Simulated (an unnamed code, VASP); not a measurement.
TiGe6Mo2 in VASP and in the unnamed code

```
Ti Ge Mo
1.0
    -3.34618    0.00000    0.00000
    -1.67309   -4.19759    5.01984
    -1.67309    4.19759    5.01984
Ti Ge Mo
1 6 2
Direct
  0.00000 0.00000 0.00000
  0.00000 0.33822 0.66178
  0.66977 0.66877 0.99170
  0.33023 0.00830 0.33123
  0.00000 0.66178 0.33822
  0.66977 0.99170 0.66877
  0.33023 0.33123 0.00830
  0.66663 0.33337 0.33337
  0.33337 0.66663 0.66663
```

Alike in both runs: task single point; functional PBE; k mesh 6 × 6 × 6; occupations gaussian, width 0.2 eV; no spin polarisation.

```csv
,VASP,unnamed code
version,VASP 6.6.1,unnamed code
potentials or method,"VASP PAW PBE potentials, release 64 (Ti_sv, Ge_d, Mo_sv)","scalar-relativistic, plane waves, PAW"
plane-wave cutoff (eV),520,420
valence electrons in the cell,124,124
```

The unnamed code gave:

```
gap on the k mesh at the Fermi level (eV)                     : none
pressure (GPa)                                                : 0.1
traceless stress, the component that is largest in VASP (GPa) : -0.27
rms of the force components (eV/Å)                            : 0.009
```

**Question.** Estimate VASP's values.

**Answer.** gap on the k mesh at the Fermi level (eV): none; pressure (GPa): 0.3; traceless stress, the component that is largest in VASP (GPa): -0.27; rms of the force components (eV/Å): 0.013.

Atom by atom the forces differ by 0.004 eV/Å (rms over components). A gap of «none» marks a metal or a gap that the smearing closes.

How long it took:

|  | VASP | unnamed code |
| --- | --- | --- |
| wall time | not given | 3.6 s |
| run on | 1 core | 4 threads |
| processor | Intel Xeon 6975P-C (Granite Rapids) | Intel Xeon 6975P-C (Granite Rapids) |
| launch command | `mpirun -np 1 vasp_std > vasp.out` | `dft run input.yaml --threads 4 --pin off --max-ram 8192MiB --backend cpu --events-out ev --progress --plain --runs-dir out` |

Each run was timed once on a shared host, so it is rough. A run may also have computed things that aren't shown. The unnamed code was a development build.
